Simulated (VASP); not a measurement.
# LiNbO3 (R3c) in VASP: a series of runs

LiNbO3 is run at these levels: PBEsol; tasks: single point, relaxation of cell and atoms.

All numbers are computed with VASP 6.6.1; they aren't measurements. Logs are shortened: lines on timing, memory, paths and dates and some standing lists are left out, and cuts for length are marked.

**1. The cell of the first run**

It takes space group R3c (No. 161, trigonal). The conventional cell has a = 5.135 Å, b = 5.135 Å, c = 13.825 Å, α = 90.00°, β = 90.00°, γ = 120.00°. Li (site symmetry 3) has 6 O at 2.05 to 2.24 Å within 2.7 Å. Within 2.5 Å of Nb (site symmetry 3) lie 6 O at 1.88 to 2.12 Å. O (site symmetry 1) has 2 Nb at 1.88 to 2.12 Å and 2 Li at 2.05 to 2.24 Å within 2.5 Å.

**2. Single point, PBEsol**

Input file INCAR:

```
SYSTEM = LiNbO3
PREC = Accurate
ENCUT = 520
EDIFF = 1E-6
ISMEAR = -1
SIGMA = 0.1
LREAL = .FALSE.
LASPH = .TRUE.
NELM = 100
ALGO = Normal
ISIF = 2
LWAVE = .FALSE.
LCHARG = .FALSE.
GGA = PS
NBANDS = 45
```

Input file KPOINTS:

```
regular mesh
0
G
  4 4 4
  0 0 0
```

Input file POSCAR:

```
LiNbO3
1.0
    5.1348989867      0.0000000000      0.0000000000
   -2.5674494933      4.4469529683      0.0000001611
   -2.5674494933      1.4823174891      4.6083646960
Li Nb O
2 2 6
Direct
    0.2961136494      0.7038863506      0.8883409483
    0.7961136494      0.2038863506      0.3883409483
    0.0137591588      0.9862408412      0.0412774765
    0.5137591588      0.4862408412      0.5412774765
    0.1247179634      0.2660005455      0.2340271917
    0.7339994545      0.6246902262      0.2340271917
    0.3753097738      0.8752820366      0.2340271917
    0.2339994545      0.3752820366      0.7340271917
    0.8753097738      0.7660005455      0.7340271917
    0.6247179634      0.1246902262      0.7340271917
```

Potentials or basis: VASP PAW PBE potentials, release 64 (Li_sv, Nb_sv, O).

On the command line:

```sh
cat potpaw_PBE.64/Li_sv/POTCAR potpaw_PBE.64/Nb_sv/POTCAR potpaw_PBE.64/O/POTCAR > POTCAR
mpirun -np 1 vasp_std > vasp.out
```

OUTCAR:

```text
SYSTEM = LiNbO3
   PREC = Accurate
   ENCUT = 520
   EDIFF = 1E-6
   ISMEAR = -1
   LREAL = .FALSE.
   LASPH = .TRUE.
   NELM = 100
   ISIF = 2
   GGA = PS

 ion  position               nearest neighbor table
   1  0.296  0.704  0.888-   9 2.05  10 2.05   8 2.05   7 2.24   5 2.24   6 2.24
   2  0.796  0.204  0.388-   6 2.05   7 2.05   5 2.05  10 2.24   8 2.24   9 2.24
   3  0.014  0.986  0.041-   5 1.88   6 1.88   7 1.88  10 2.12   8 2.12   9 2.12
   4  0.514  0.486  0.541-   8 1.88   9 1.88  10 1.88   7 2.12   5 2.12   6 2.12
   5  0.125  0.266  0.234-   3 1.88   2 2.05   4 2.12   1 2.24
   6  0.734  0.625  0.234-   3 1.88   2 2.05   4 2.12   1 2.24
   7  0.375  0.875  0.234-   3 1.88   2 2.05   4 2.12   1 2.24
   8  0.234  0.375  0.734-   4 1.88   1 2.05   3 2.12   2 2.24
   9  0.875  0.766  0.734-   4 1.88   1 2.05   3 2.12   2 2.24
  10  0.625  0.125  0.734-   4 1.88   1 2.05   3 2.12   2 2.24

  LATTYP: Found a trigonal (rhomboedric) cell.
 ALAT       =     5.4796064832
 COS(alpha) =     0.5609286782

  Lattice vectors:

 A1 = (   0.0000000000,  -2.9646354792,   4.6083645349)
 A2 = (   2.5674494934,   1.4823174891,   4.6083646960)
 A3 = (  -2.5674494933,   1.4823174891,   4.6083646960)

Analysis of symmetry for initial positions (statically):
=====================================================================
 Subroutine PRICEL returns:
 Original cell was already a primitive cell.

 Routine SETGRP: Setting up the symmetry group for a
 trigonal (rhombohedral) supercell.

 Subroutine GETGRP returns: Found  6 space group operations
 (whereof  3 operations were pure point group operations)
 out of a pool of 12 trial point group operations.

The static configuration has the point symmetry C_3 .
 The point group associated with its full space group is C_3v.

Analysis of symmetry for dynamics (positions and initial velocities):
=====================================================================
 Subroutine PRICEL returns:
 Original cell was already a primitive cell.

 Routine SETGRP: Setting up the symmetry group for a
 trigonal (rhombohedral) supercell.

 Subroutine GETGRP returns: Found  6 space group operations
 (whereof  3 operations were pure point group operations)
 out of a pool of 12 trial point group operations.

The dynamic configuration has the point symmetry C_3 .
 The point group associated with its full space group is C_3v.

 Subroutine INISYM returns: Found  6 space group operations
 (whereof  3 operations are pure point group operations),
 and found     1 'primitive' translations

----------------------------------------------------------------------------------------

                                     Primitive cell

  volume of cell :     105.2304

  direct lattice vectors                    reciprocal lattice vectors
     5.134898987  0.000000000  0.000000000     0.194745798  0.112436536  0.072332243
    -2.567449493  4.446952968  0.000000161     0.000000000  0.224873080 -0.072332231
    -2.567449493  1.482317489  4.608364696     0.000000000 -0.000000008  0.216996717

  length of vectors
     5.134898987  5.134898987  5.479606483     0.236219927  0.236219927  0.216996717

  position of ions in fractional coordinates (direct lattice)
     0.296113649  0.703886351  0.888340948
     0.796113649  0.203886351  0.388340948
     0.013759159  0.986240841  0.041277476
     0.513759159  0.486240841  0.541277476
     0.124717963  0.266000545  0.234027192
     0.733999455  0.624690226  0.234027192
     0.375309774  0.875282037  0.234027192
     0.233999455  0.375282037  0.734027192
     0.875309774  0.766000545  0.734027192
     0.624717963  0.124690226  0.734027192

  ion indices of the primitive-cell ions
   primitive index   ion index
                 1           1
                 2           2
                 3           3
                 4           4
                 5           5
                 6           6
                 7           7
                 8           8
                 9           9
                10          10

----------------------------------------------------------------------------------------

 KPOINTS: regular mesh

Automatic generation of k-mesh.
 Grid dimensions read from file:
 generate k-points for:    4    4    4

 Generating k-lattice:

  Cartesian coordinates                     Fractional coordinates (reciprocal lattice)
     0.048686449  0.028109134  0.018083061     0.250000000 -0.000000000 -0.000000000
     0.000000000  0.056218270 -0.018083058     0.000000000  0.250000000  0.000000000
     0.000000000 -0.000000002  0.054249179     0.000000000  0.000000000  0.250000000

  Length of vectors
     0.059054982  0.059054982  0.054249179

  Shift w.r.t. Gamma in fractional coordinates (k-lattice)
     0.000000000  0.000000000  0.000000000

 Subroutine IBZKPT returns following result:
 ===========================================

 Found     13 irreducible k-points:

 Following reciprocal coordinates:
            Coordinates               Weight
  0.000000  0.000000  0.000000      1.000000
  0.250000  0.000000 -0.000000      6.000000
  0.500000  0.000000 -0.000000      3.000000
  0.250000  0.250000  0.000000      6.000000
  0.500000  0.250000 -0.000000     12.000000
 -0.250000  0.250000  0.000000      6.000000
  0.500000  0.500000  0.000000      3.000000
  0.000000  0.000000  0.250000      2.000000
  0.250000  0.000000  0.250000      6.000000
  0.500000  0.000000  0.250000      6.000000
  0.250000  0.500000  0.250000      6.000000
  0.250000 -0.250000  0.250000      6.000000
  0.000000  0.000000  0.500000      1.000000
   k-points           NKPTS =     13   k-points in BZ     NKDIM =     13   number of bands    NBANDS=     45
   number of dos      NEDOS =    301   number of ions     NIONS =     10
   total plane-waves  NPLWV =  67200
   dimension x,y,z NGX =    40 NGY =   40 NGZ =   42
   dimension x,y,z NGXF=    80 NGYF=   80 NGZF=   84
   ions per type =               2   2   6
   NGX,Y,Z   is equivalent  to a cutoff of  12.95, 12.95, 12.74 a.u.
   NGXF,Y,Z  is equivalent  to a cutoff of  25.90, 25.90, 25.48 a.u.
 SYSTEM =  LiNbO3
   PREC   = accura    normal or accurate (medium, high low for compatibility)
   ISTART =      0    job   : 0-new  1-cont  2-samecut
   ICHARG =      2    charge: 1-file 2-atom 10-const
   ISPIN  =      1    spin polarized calculation?
   LNONCOLLINEAR =      F non collinear calculations
   LSORBIT =      F    spin-orbit coupling
   LASPH  =      T    aspherical Exc in radial PAW
   ENCUT  =  520.0 eV  38.22 Ry    6.18 a.u.   9.55  9.55 10.19*2*pi/ulx,y,z
   NELM   =    100;   NELMIN=  2; NELMDL= -5     # of ELM steps
   EDIFF  = 0.1E-05   stopping-criterion for ELM
   LREAL  =      F    real-space projection
   EDIFFG = 0.1E-04   stopping-criterion for IOM
   NSW    =      0    number of steps for IOM
   IBRION =     -1    ionic relax: 0-MD 1-quasi-New 2-CG
   NFREE  =      0    steps in history (QN), initial steepest desc. (CG)
   ISIF   =      2    stress and relaxation
   ISYM   =      2    0-nonsym 1-usesym 2-fastsym
   POTIM  = 0.5000    time-step for ionic-motion
   TEBEG  =    0.0;   TEEND  =   0.0 temperature during run
   PSTRESS=    0.0 pullay stress
   NELECT =      68.0000    total number of electrons
   NUPDOWN=      -1.0000    fix difference up-down
   EMIN   =  10.00;   EMAX   =-10.00  energy-range for DOS
   EFERMI =   0.00;   METHOD = LEGACY
   ISMEAR =    -1;   SIGMA  =   0.10  broadening in eV -4-tet -1-fermi 0-gaus
   EFERMI_NEDOS =   21; number of points for ismear=-14 and -15
   IALGO  =     38    algorithm
   IMIX   =      4    mixing-type and parameters
     AMIX     =   0.40;   BMIX     =  1.00
     AMIX_MAG =   1.60;   BMIX_MAG =  1.00
  volume/ion in A,a.u.               =      10.52        71.01
  Fermi-wavevector in a.u.,A,eV,Ry     =   1.415351  2.674625 27.255428  2.003217
  Thomas-Fermi vector in A             =   2.536798
   LORBIT       =      0    0 simple, 1 ext, 2 COOP (PROOUT), +10 PAW based schemes
   GGA     = PS    functional components
   LHFCALC =     F    Hartree Fock is set to
   AEXX    =    0.0000 exact exchange contribution
   IVDW    =     0    specifies the selected vdW correction
   LEPSILON=     F    determine dielectric tensor
   LRPA    =     F    only Hartree local field effects (RPA)
 non-spin polarized calculation
  energy-cutoff  :      520.00
  volume of cell :      105.23
 maximum number of plane-waves:      2852
 NGX is ok and might be reduce to    40

 number of electron      67.9999989 magnetization

 Free energy of the ion-electron system (eV)
  ---------------------------------------------------
  ext. energy  EPLUGINS =         0.00000000
  ---------------------------------------------------
  free energy    TOTEN  =       -83.44659500 eV

  energy without entropy =      -83.44659493  energy(sigma->0) =      -83.44659496

 E-fermi :   5.2935     XC(G=0): -11.1003

 val. band max:        3.5150954389   @ k =   0.0000   0.0000   0.0000
 cond. band min:       7.0373222662   @ k =   0.0000   0.0000   0.0000
 fundamental gap:      3.5222268273
 Fermi energy:         5.2935164589

 k-point     1 :       0.0000    0.0000    0.0000
  band No.  band energies     occupation
      1     -50.5097      2.00000
      2     -50.4933      2.00000
      3     -38.2931      2.00000
      4     -38.2903      2.00000
      5     -26.8672      2.00000
      6     -26.8672      2.00000
[... 37 lines left out ...]
     44      13.6015      0.00000
     45      13.6570      0.00000

 k-point     2 :       0.2500    0.0000   -0.0000
  band No.  band energies     occupation
      1     -50.5073      2.00000
      2     -50.4957      2.00000
      3     -38.2928      2.00000
      4     -38.2907      2.00000
      5     -26.8467      2.00000
      6     -26.8439      2.00000
[... 520 lines left out ...]
 k-point    13 :       0.0000    0.0000    0.5000
  band No.  band energies     occupation
      1     -50.5015      2.00000
      2     -50.5015      2.00000
      3     -38.2918      2.00000
      4     -38.2918      2.00000
      5     -26.7850      2.00000
      6     -26.7850      2.00000
[... 37 lines left out ...]
     44      12.6179      0.00000
     45      12.6301      0.00000

------------------------ aborting loop because EDIFF is reached ----------------------------------------

  FORCE on cell =-STRESS in cart. coord.  units (eV):
  Direction    XX          YY          ZZ          XY          YZ          ZX
  --------------------------------------------------------------------------------------
  -------------------------------------------------------------------------------------
  Total       -0.1596075     -0.1596075     -0.1767771     -0.0000000      0.0000000     -0.0000000
  in kB       -2.4300921     -2.4300921     -2.6915052     -0.0000000      0.0000000     -0.0000000
  external PRESSURE =      -2.5172298 kB  Pullay stress =       0.0000000 kB

 VOLUME and BASIS-vectors are now :
 -----------------------------------------------------------------------------
  energy-cutoff  :      520.00
  volume of cell :      105.23
      direct lattice vectors                 reciprocal lattice vectors
     5.134898987  0.000000000  0.000000000     0.194745798  0.112436536  0.072332243
    -2.567449493  4.446952968  0.000000161     0.000000000  0.224873080 -0.072332231
    -2.567449493  1.482317489  4.608364696     0.000000000 -0.000000008  0.216996717

 POSITION                                       TOTAL-FORCE (eV/Angst)
 -----------------------------------------------------------------------------------
     -2.56745      4.44695      4.09380         0.000000     -0.000000      0.002858
      2.56745      1.48232      1.78962         0.000000     -0.000000      0.002858
     -2.56745      4.44695      0.19022        -0.000000      0.000000     -0.035287
     -0.00000      2.96464      2.49440        -0.000000      0.000000     -0.035287
     -0.64338      1.52979      1.07848         0.010834      0.007501      0.010810
      1.56430      3.12487      1.07848        -0.011913      0.005632      0.010810
     -0.92092      4.23924      1.07848         0.001079     -0.013133      0.010810
     -1.64653      2.75692      3.38267        -0.001079     -0.013133      0.010810
      0.64338      4.49443      3.38267        -0.010834      0.007501      0.010810
      1.00315      1.64255      3.38267         0.011913      0.005632      0.010810
 -----------------------------------------------------------------------------------
    total drift:                                0.000027     -0.000017     -0.000908

  FREE ENERGIE OF THE ION-ELECTRON SYSTEM (eV)
  ---------------------------------------------------
  free  energy   TOTEN  =       -83.4465949988 eV

  energy  without entropy=      -83.4465949276  energy(sigma->0) =      -83.44659496
```

Run time: 94 s. Hardware: 1 thread of Oxide Virtual Turin-like, shared host; peak memory 0.23 GiB.

Results:

| Item | Value |
| --- | --- |
| Free energy | -83.4466 eV |
| Largest force | 0.035 eV/Å |
| Band gap on the k mesh | 3.52 eV |

Forces on the atoms (eV/Å):
```
Li   0.000  0.000  0.003
Li   0.000  0.000  0.003
Nb   0.000  0.000 -0.035
Nb   0.000  0.000 -0.035
O    0.011  0.008  0.011
O   -0.012  0.006  0.011
O    0.001 -0.013  0.011
O   -0.001 -0.013  0.011
O   -0.011  0.008  0.011
O    0.012  0.006  0.011
```

Caveat: the cutoff is under 1.25 times the usual one of these potentials, so pressure, stress and relaxed cells hold a basis-set (Pulay) error; the PAW data sets were made with another functional, which shifts forces and pressure a little. A k mesh can miss the band edges.

(Continued in part 2 of 2.)
